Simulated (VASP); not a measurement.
# ErTl3Br (P4/mmm) in VASP: a series of runs, part 2 of 2

VASP 6.6.1. Earlier steps stand in the parts before.

### 3 Single point, PBE

This run uses another cell than the first one, of 34.15 Å³/atom.

The input, INCAR:

```
ALGO = Normal ; EDIFF = 1E-6
ENCUT = 500 ; GGA = PE
GGA_COMPAT = False ; ISIF = 2
ISMEAR = 0 ; LASPH = True
LCHARG = False ; LMAXMIX = 6
LREAL = False ; LWAVE = False
NBANDS = 36 ; NELM = 200
PREC = Accurate ; SIGMA = 0.1
```

The input, KPOINTS:

```
k-points
0
Gamma
  10 10 4
```

The input, POSCAR:

```
ErTl3Br
1.0
    4.2357121211      0.0000000000      0.0000000000
    0.0000000000      4.2357121211      0.0000000000
    0.0000000000      0.0000000000      9.5174984556
Er Tl Br
1 3 1
Direct
    0.0000000000      0.0000000000      0.0000000000
    0.5000000000      0.5000000000      0.1698972856
    0.5000000000      0.5000000000      0.8301027144
    0.5000000000      0.5000000000      0.5000000000
    0.0000000000      0.0000000000      0.5000000000
```

Potentials or basis: VASP PAW PBE potentials, release 64 (Er_3, Tl_d, Br), 4f in core.

Run with:

```sh
$ cat potpaw_PBE.64/Er_3/POTCAR potpaw_PBE.64/Tl_d/POTCAR potpaw_PBE.64/Br/POTCAR > POTCAR
$ mpirun -np 1 vasp_std > vasp.out
```

OUTCAR:

```text
EDIFF = 1E-6
   ENCUT = 500
   GGA = PE
   ISIF = 2
   ISMEAR = 0
   LASPH = True
   LREAL = False
   NELM = 200
   PREC = Accurate

 ion  position               nearest neighbor table
   1  0.000  0.000  0.000-   2 3.40   3 3.40   2 3.40   3 3.40   2 3.40   3 3.40   2 3.40   3 3.40

   2  0.500  0.500  0.170-   4 3.14   3 3.23   1 3.40   1 3.40   1 3.40   1 3.40
   3  0.500  0.500  0.830-   4 3.14   2 3.23   1 3.40   1 3.40   1 3.40   1 3.40
   4  0.500  0.500  0.500-   5 3.00   5 3.00   5 3.00   5 3.00   2 3.14   3 3.14
   5  0.000  0.000  0.500-   4 3.00   4 3.00   4 3.00   4 3.00

  LATTYP: Found a simple tetragonal cell.
 ALAT       =     4.2357121211
 C/A-ratio  =     2.2469653705

  Lattice vectors:

 A1 = (   4.2357121211,   0.0000000000,   0.0000000000)
 A2 = (   0.0000000000,   4.2357121211,   0.0000000000)
 A3 = (   0.0000000000,   0.0000000000,   9.5174984556)

Analysis of symmetry for initial positions (statically):
=====================================================================
 Subroutine PRICEL returns:
 Original cell was already a primitive cell.

 Routine SETGRP: Setting up the symmetry group for a
 simple tetragonal supercell.

 Subroutine GETGRP returns: Found 16 space group operations
 (whereof 16 operations were pure point group operations)
 out of a pool of 16 trial point group operations.

The static configuration has the point symmetry D_4h.

Analysis of symmetry for dynamics (positions and initial velocities):
=====================================================================
 Subroutine PRICEL returns:
 Original cell was already a primitive cell.

 Routine SETGRP: Setting up the symmetry group for a
 simple tetragonal supercell.

 Subroutine GETGRP returns: Found 16 space group operations
 (whereof 16 operations were pure point group operations)
 out of a pool of 16 trial point group operations.

[... 119 lines left out ...]
   EMIN   =  10.00;   EMAX   =-10.00  energy-range for DOS
   EFERMI =   0.00;   METHOD = LEGACY
   ISMEAR =     0;   SIGMA  =   0.10  broadening in eV -4-tet -1-fermi 0-gaus
   EFERMI_NEDOS =   21; number of points for ismear=-14 and -15
   IALGO  =     38    algorithm
   IMIX   =      4    mixing-type and parameters
     AMIX     =   0.40;   BMIX     =  1.00
     AMIX_MAG =   1.60;   BMIX_MAG =  1.00
  volume/ion in A,a.u.               =      34.15       230.46
  Fermi-wavevector in a.u.,A,eV,Ry     =   1.122201  2.120652 17.134282  1.259334
  Thomas-Fermi vector in A             =   2.258859
   LORBIT       =      0    0 simple, 1 ext, 2 COOP (PROOUT), +10 PAW based schemes
   GGA     = PE    functional components
   LHFCALC =     F    Hartree Fock is set to
   AEXX    =    0.0000 exact exchange contribution
   IVDW    =     0    specifies the selected vdW correction
   LEPSILON=     F    determine dielectric tensor
   LRPA    =     F    only Hartree local field effects (RPA)
 non-spin polarized calculation
 Gauss-broadening in eV      SIGMA  =   0.10
  energy-cutoff  :      500.00
  volume of cell :      170.76
 maximum number of plane-waves:      4358
 NGX is ok and might be reduce to    32
   NGX = 15   NGY = 15   NGZ = 35

 number of electron      55.0000008 magnetization

 Free energy of the ion-electron system (eV)
  ---------------------------------------------------
  ext. energy  EPLUGINS =         0.00000000
  ---------------------------------------------------
  free energy    TOTEN  =       -13.28672238 eV

  energy without entropy =      -13.26548261  energy(sigma->0) =      -13.27610249

 E-fermi :   3.5816     XC(G=0):  -8.9567

 val. band max:        3.5775796758   @ k =   0.3000   0.2000   0.2500
 cond. band min:       3.5836952214   @ k =   0.5000   0.2000   0.0000
 fundamental gap:      0.0061155456
 Fermi energy:         3.5816267678

 k-point     1 :       0.0000    0.0000    0.0000
  band No.  band energies     occupation
      1     -22.4143      2.00000
      2     -22.2419      2.00000
      3     -22.2419      2.00000
      4     -11.5120      2.00000
      5      -8.0871      2.00000
      6      -7.7356      2.00000
[... 925 lines left out ...]
     35       7.6935      0.00000
     36       8.4553      0.00000

 [... further k-points ...]
[... 5 lines left out ...]
  --------------------------------------------------------------------------------------
  -------------------------------------------------------------------------------------
  Total        0.0319459      0.0319459      0.0245316      0.0000000      0.0000000      0.0000000
  in kB        0.2997436      0.2997436      0.2301760      0.0000000      0.0000000      0.0000000
  external PRESSURE =       0.2765544 kB  Pullay stress =       0.0000000 kB

 VOLUME and BASIS-vectors are now :
 -----------------------------------------------------------------------------
  energy-cutoff  :      500.00
  volume of cell :      170.76
      direct lattice vectors                 reciprocal lattice vectors
     4.235712121  0.000000000  0.000000000     0.236087810  0.000000000  0.000000000
     0.000000000  4.235712121  0.000000000     0.000000000  0.236087810  0.000000000
     0.000000000  0.000000000  9.517498456     0.000000000  0.000000000  0.105069626

 POSITION                                       TOTAL-FORCE (eV/Angst)
 -----------------------------------------------------------------------------------
      0.00000      0.00000      0.00000        -0.000000      0.000000      0.000000
      2.11786      2.11786      1.61700        -0.000000     -0.000000      0.008759
      2.11786      2.11786      7.90050         0.000000     -0.000000     -0.008759
      2.11786      2.11786      4.75875        -0.000000      0.000000      0.000000
      0.00000      0.00000      4.75875        -0.000000      0.000000      0.000000
 -----------------------------------------------------------------------------------
    total drift:                                0.000000     -0.000000      0.000000

  FREE ENERGIE OF THE ION-ELECTRON SYSTEM (eV)
  ---------------------------------------------------
  free  energy   TOTEN  =       -13.2867223772 eV

  energy  without entropy=      -13.2654826084  energy(sigma->0) =      -13.27610249
```

OSZICAR:

```text
N       E                     dE             d eps       ncg     rms          rms(c)
DAV:   1     0.313717028839E+03    0.31372E+03   -0.25903E+04  7008   0.137E+03
DAV:   2     0.409239398135E+01   -0.30962E+03   -0.30183E+03  7200   0.384E+02
DAV:   3    -0.131756397020E+02   -0.17268E+02   -0.16776E+02  7184   0.706E+01
DAV:   4    -0.136163339614E+02   -0.44069E+00   -0.43890E+00  6788   0.800E+00
DAV:   5    -0.136238180962E+02   -0.74841E-02   -0.74764E-02  6480   0.121E+00    0.154E+01
DAV:   6    -0.133104098118E+02    0.31341E+00   -0.53770E-01  6312   0.421E+00    0.939E+00
DAV:   7    -0.133021207397E+02    0.82891E-02   -0.58674E-01  7048   0.415E+00    0.117E+00
DAV:   8    -0.132875840891E+02    0.14537E-01   -0.16363E-01  6000   0.185E+00    0.355E-01
DAV:   9    -0.132865711788E+02    0.10129E-02   -0.13835E-02  6344   0.550E-01    0.150E-01
DAV:  10    -0.132866697643E+02   -0.98585E-04   -0.33183E-03  5856   0.192E-01    0.108E-01
DAV:  11    -0.132867014225E+02   -0.31658E-04   -0.45793E-04  6464   0.103E-01    0.662E-02
DAV:  12    -0.132867192541E+02   -0.17832E-04   -0.74060E-05  5576   0.318E-02    0.137E-02
DAV:  13    -0.132867217944E+02   -0.25403E-05   -0.48800E-06  5144   0.123E-02    0.388E-03
DAV:  14    -0.132867223772E+02   -0.58273E-06   -0.73236E-07  3312   0.832E-03
   1 F= -.13286722E+02 E0= -.13276102E+02  d E =-.212398E-01
```

Wall time 4.2 min (1 thread of Intel Xeon Platinum 8259CL at 2.50GHz (Skylake/Cascade Lake), shared host); peak memory 0.49 GiB.

Results:

| Quantity | Value |
| --- | --- |
| Free energy | -13.2867 eV |
| Pressure | 0.0 GPa |
| Largest force | 0.009 eV/Å |
| Band gap on the k mesh | zero (an odd number of electrons rules out a gap without spin polarisation) |

Forces in eV/Å, atoms in the order of the input:
```
Er   0.000  0.000  0.000
Tl   0.000  0.000  0.009
Tl   0.000  0.000 -0.009
Tl   0.000  0.000  0.000
Br   0.000  0.000  0.000
```

Levels at points of the mesh, in eV from the Fermi level:
| k point | band 24 | band 25 | band 26 | band 27 | band 28 | band 29 | band 30 | band 31 | band 32 | band 33 |
| --- | --- | --- | --- | --- | --- | --- | --- | --- | --- | --- |
| (0.00, 0.00, 0.00) | -3.18 | -2.83 | -0.32 | 0.27 | 1.22 | 1.22 | 2.09 | 2.36 | 2.43 | 2.43 |
| (0.50, 0.00, 0.00) | -2.83 | -2.25 | -0.47 | 0.17 | 0.54 | 0.93 | 1.04 | 1.89 | 2.09 | 2.32 |
| (0.50, 0.50, 0.00) | -4.42 | -2.60 | -0.84 | -0.84 | -0.78 | -0.78 | 1.02 | 1.39 | 2.64 | 3.19 |
| (0.00, 0.00, 0.50) | -3.18 | -3.18 | -0.87 | 0.27 | 1.24 | 1.24 | 1.83 | 2.42 | 2.42 | 2.60 |
| (0.50, 0.00, 0.50) | -2.27 | -2.25 | -0.75 | -0.41 | -0.16 | 0.57 | 1.30 | 2.32 | 2.37 | 2.58 |
| (0.50, 0.50, 0.50) | -3.23 | -2.62 | -0.86 | -0.86 | -0.76 | -0.76 | -0.52 | 1.21 | 3.19 | 3.57 |

Caveat: spin-orbit coupling is left out, which moves the levels of the heavy elements; the 4f electrons are frozen in the core, so they carry no moment and show no levels; the run has no spin polarisation. Spin polarisation is off, so any magnetic state and its effect on volume and gap are missing.

### 4 Single point, PBE

This run uses another cell than the first one, of 34.15 Å³/atom.

The input, INCAR:

```
SYSTEM = ErTl3Br
PREC     = Accurate       ! precision mode
ENCUT    = 500            ! plane-wave cutoff, eV
EDIFF    = 1E-6           ! SCF threshold, eV
ISMEAR   = 0              ! smearing method
SIGMA    = 0.1            ! smearing width, eV
LREAL    = .FALSE.        ! projectors in reciprocal space
LASPH    = .TRUE.         ! aspherical terms in the spheres
NELM     = 200            ! most SCF steps
ALGO     = Normal         ! electronic algorithm
ISIF     = 2              ! what is computed and relaxed
LWAVE    = .FALSE.        ! write WAVECAR
LCHARG   = .FALSE.        ! write CHGCAR
GGA      = PE             ! functional
NBANDS   = 36             ! bands
GGA_COMPAT= .FALSE.      
LMAXMIX  = 6              ! l up to which the mixer works
```

The input, KPOINTS:

```
regular mesh
0
G
  10 10 4
  0 0 0
```

POSCAR is that of step 3.

Run with:

```sh
$ cat potpaw_PBE.64/Er_3/POTCAR potpaw_PBE.64/Tl_d/POTCAR potpaw_PBE.64/Br/POTCAR > POTCAR
$ mpirun -np 1 vasp_std > vasp.out
```

It took 4.4 min on 1 thread of Intel Xeon Platinum 8259CL at 2.50GHz (Skylake/Cascade Lake), shared host; peak memory 0.49 GiB.

It converged, with:

```
Free energy            : -13.2867 eV
Pressure               : 0.0 GPa
Largest force          : 0.009 eV/Å
Band gap on the k mesh : zero (an odd number of electrons rules out a gap without spin polarisation)
```

Forces in eV/Å, atoms in the order of the input:
```
Er   0.000  0.000  0.000
Tl   0.000  0.000  0.009
Tl   0.000  0.000 -0.009
Tl   0.000  0.000  0.000
Br   0.000  0.000  0.000
```

Levels at points of the mesh, in eV from the Fermi level:
```tsv
k point	band 24	band 25	band 26	band 27	band 28	band 29	band 30	band 31	band 32	band 33
(0.00, 0.00, 0.00)	-3.18	-2.83	-0.32	0.27	1.22	1.22	2.09	2.36	2.43	2.43
(0.50, 0.00, 0.00)	-2.83	-2.25	-0.47	0.17	0.54	0.93	1.04	1.89	2.09	2.32
(0.50, 0.50, 0.00)	-4.42	-2.60	-0.84	-0.84	-0.78	-0.78	1.02	1.39	2.64	3.19
(0.00, 0.00, 0.50)	-3.18	-3.18	-0.87	0.27	1.24	1.24	1.83	2.42	2.42	2.60
(0.50, 0.00, 0.50)	-2.27	-2.25	-0.75	-0.41	-0.16	0.57	1.30	2.32	2.37	2.58
(0.50, 0.50, 0.50)	-3.23	-2.62	-0.86	-0.86	-0.76	-0.76	-0.52	1.21	3.19	3.57
```

Caveat: spin-orbit coupling is left out, which moves the levels of the heavy elements; the 4f electrons are frozen in the core, so they carry no moment and show no levels; the run has no spin polarisation. Spin polarisation is off, so any magnetic state and its effect on volume and gap are missing.

The gap in the log of VASP goes by the Fermi energy; the results here count the filled bands.